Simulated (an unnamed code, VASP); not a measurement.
## One calculation of NbH2, two programs

```
Nb H
1.0
     0.00000    2.28456    2.28456
     2.28456    0.00000    2.28456
     2.28456    2.28456    0.00000
Nb H
1 2
Direct
  0.94375 0.01875 0.01875
  0.30625 0.23125 0.23125
  0.75000 0.75000 0.75000
```

Change from the starting cell: shortest bond scaled by 0.85, PAW files.

Alike in both runs: task electric field gradients; functional r2SCAN; k mesh 10 × 10 × 10; occupations fermi-dirac, width 0.05 eV; no spin polarisation.

|  | VASP | unnamed code |
| --- | --- | --- |
| version | VASP 6.6.1 | unnamed code |
| potentials or method | VASP PAW PBE potentials, release 64 (Nb_sv, H) | PAW with the unnamed code's default frozen-core files, scalar-relativistic |
| plane-wave cutoff (eV) | 520 | 500 |
| valence electrons in the cell | 15 | 15 |

VASP gave:

- pressure (GPa): 2.0
- traceless stress, the component that is largest in VASP (GPa): -6.16
- rms of the force components (eV/Å): 1.339
- size of Vzz on the site where it differs most (V/Å²): 41.0

Question: Which values does the unnamed code return?

Answer: Pressure (GPa): 2.3; traceless stress, the component that is largest in VASP (GPa): -6.18; rms of the force components (eV/Å): 1.341; size of Vzz on the site where it differs most (V/Å²): 39.2.

VASP's potentials were made for PBE, not for r2SCAN. Atom by atom the forces differ by 0.003 eV/Å (rms over components).

Cost of the runs:

- unnamed code: 7.1 s of wall time on 1 thread of an Intel Xeon Platinum 8488C (Sapphire Rapids), started by `dft run input.yaml --threads 1 --pin off --max-ram 3072MiB --backend cpu --events-out ev --progress --plain --runs-dir out`.

Each time is that of a single run on a host shared with other jobs, which can slow it. A time includes anything else that the run computed. The unnamed code was a development build. These times show the scale of the cost.
